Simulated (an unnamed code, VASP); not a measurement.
**Ta2C3 in VASP and in the unnamed code**

INCAR

```
SYSTEM = Ta2C3
PREC = Accurate
ENCUT = 600
EDIFF = 1E-6
ISMEAR = 0
SIGMA = 0.1
LREAL = .False.
LASPH = .True.
NELM = 80
ALGO = Normal
ISIF = 3
LWAVE = .False.
LCHARG = .False.
GGA = PE
IBRION = 2
NSW = 90
EDIFFG = -0.04
```

Contents of KPOINTS:

```
regular mesh
0
Gamma
  6 6 6
  0 0 0
```

File POSCAR:

```
Ta2C3
1.0
    1.5242173447      0.8800072943      7.0655205606
   -1.5242173447      0.8800072943      7.0655205606
    0.0000000000     -1.7600145885      7.0655205606
Ta C
2 3
Direct
    0.4000000000      0.4000000000      0.4000000000
    0.6000000000      0.6000000000      0.6000000000
    0.0000000000      0.0000000000      0.0000000000
    0.2095000000      0.2095000000      0.2095000000
    0.7905000000      0.7905000000      0.7905000000
```

Input for the unnamed code:

```yaml
crystal:
  lattice:
    - [1.5242173447, 0.8800072943, 7.0655205606]
    - [-1.5242173447, 0.8800072943, 7.0655205606]
    - [0.0, -1.7600145885, 7.0655205606]
  atoms:
    - { symbol: Ta, position: [0.4, 0.4, 0.4] }
    - { symbol: Ta, position: [0.6, 0.6, 0.6] }
    - { symbol: C, position: [0.0, 0.0, 0.0] }
    - { symbol: C, position: [0.2095, 0.2095, 0.2095] }
    - { symbol: C, position: [0.7905, 0.7905, 0.7905] }
basis:
  ecutwfc: 420
kpoints:
  mp_grid: { grid: [6, 6, 6] }
hamiltonian:
  xc: pbe
scf:
  occupations: { method: gaussian, width: 0.1 }
  lower_state_search: "off"
output:
  forces: true
  stress: true
  eigenvalues: true
relax:
  adjacent_minimum: "off"
  f_tol: 0.04
  max_steps: 70
  cell: { stress_tol: 0.4 }
```

Alike in both runs: task relaxation of cell and atoms; functional PBE; k mesh 6 × 6 × 6; occupations gaussian, width 0.1 eV; no spin polarisation.

|  | VASP | unnamed code |
| --- | --- | --- |
| version | VASP 6.6.1 | unnamed code |
| potentials or method | VASP PAW PBE potentials, release 64 (Ta_pv, C) | scalar-relativistic, plane waves, PAW |
| plane-wave cutoff (eV) | 600 | 420 |
| valence electrons in the cell | 34 | 38 |

The unnamed code gave:

* gap on the k mesh at the Fermi level, each at its own relaxed structure (eV): none
* relaxed volume (Å³/atom): 14.09
* relaxed length of the cell vector where the two differ most in proportion (Å): 8.116

Task: What did VASP give for the same quantities?

Result: gap on the k mesh at the Fermi level, each at its own relaxed structure (eV): none; relaxed volume (Å³/atom): 14.07; relaxed length of the cell vector where the two differ most in proportion (Å): 8.090.

A gap of «none» marks a metal or a gap that the smearing closes. VASP's potentials hold 34 valence electrons a cell and the unnamed code's 38, so a difference there can come from the potentials and not from the codes.

The k mesh is coarse, so the values compare programs but aren't converged. Spin-orbit coupling is off throughout. Noted on VASP's run: the volume moved by over 15 %.

Run times:

- unnamed code: 36 s of wall time on 1 thread of an Arm Neoverse V1, started by `dft run input.yaml --threads 1 --pin off --max-ram 2560MiB --backend cpu --events-out ev --progress --plain --runs-dir out`.

Each time is that of a single run on a host shared with other jobs, which can slow it. The unnamed code's time covers its whole relaxation, of 11 steps. The unnamed code was a development build. These times show the scale of the cost.
